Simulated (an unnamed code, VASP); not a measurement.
## Ni3Ge: VASP beside the unnamed code

The input INCAR:

```
PREC = Accurate
ENCUT = 520
EDIFF = 1E-7
ISMEAR = 0
SIGMA = 0.15
LREAL = F
LASPH = T
NELM = 100
ALGO = Fast
ISIF = 2
LWAVE = F
LCHARG = T
GGA = PS
LELF = T
LVHAR = T
NBANDS = 30
```

The input KPOINTS:

```
regular mesh
0
Gamma
  14 14 14
```

POSCAR

```
Ni3Ge
1.0
    3.5777879887      0.0000000000      0.0000000000
    0.0000000000      3.5777879887      0.0000000000
    0.0000000000      0.0000000000      3.4191668464
Ni Ge
3 1
Direct
    0.5000000000      0.0000000000      0.5000000000
    0.0000000000      0.5000000000      0.5000000000
    0.5000000000      0.5000000000      0.0000000000
    0.0000000000      0.0000000000      0.0000000000
```

Input for the unnamed code:

```yaml
crystal:
  lattice:
    - [3.5777879887, 0.0, 0.0]
    - [0.0, 3.5777879887, 0.0]
    - [0.0, 0.0, 3.4191668464]
  atoms:
    - { symbol: Ni, position: [0.5, 0.0, 0.5] }
    - { symbol: Ni, position: [0.0, 0.5, 0.5] }
    - { symbol: Ni, position: [0.5, 0.5, 0.0] }
    - { symbol: Ge, position: [0.0, 0.0, 0.0] }
basis:
  ecutwfc: 420
kpoints:
  mp_grid: { grid: [14, 14, 14] }
hamiltonian:
  xc: pbesol
scf:
  occupations: { method: gaussian, width: 0.15 }
output:
  forces: true
  stress: true
  eigenvalues: true
```

Change from the starting cell: strain +0.015 along x and y, -0.030 along z, atoms carried along.

Alike in both runs: task single point; functional PBEsol; k mesh 14 × 14 × 14; occupations gaussian, width 0.15 eV; no spin polarisation.

```csv
,VASP,unnamed code
version,VASP 6.6.1,unnamed code
potentials or method,"VASP PAW PBE potentials, release 64 (Ni, Ge_d)","scalar-relativistic, plane waves, PAW"
plane-wave cutoff (eV),520,420
valence electrons in the cell,44,68
```

The unnamed code gave:

| Property | Result |
| --- | --- |
| gap on the k mesh at the Fermi level (eV) | none |
| pressure (GPa) | 0.3 |
| traceless stress, the component that is largest in VASP (GPa) | 4.09 |

Q: Which values does VASP return?

A: gap on the k mesh at the Fermi level (eV): none; pressure (GPa): 0.5; traceless stress, the component that is largest in VASP (GPa): 4.02.

VASP's potentials were made for PBE, not for PBEsol. A gap of «none» marks a metal or a gap that the smearing closes. VASP's potentials hold 44 valence electrons a cell and the unnamed code's 68, so a difference there can come from the potentials and not from the codes.

Time and hardware:

|  | VASP | unnamed code |
| --- | --- | --- |
| wall time | not given | 5.4 s |
| run on | 1 core | 2 threads |
| processor | Intel Xeon 6975P-C (Granite Rapids) | AMD EPYC 9R45 (Zen 5) |
| launch command | `mpirun -np 1 vasp_std > vasp.out` | `dft run input.yaml --threads 2 --pin off --max-ram 5120MiB --backend cpu --events-out ev --progress --plain --runs-dir out` |

Each time is that of a single run on a shared host, so it is rough. A run may also have computed things that aren't shown. The unnamed code was a development build.
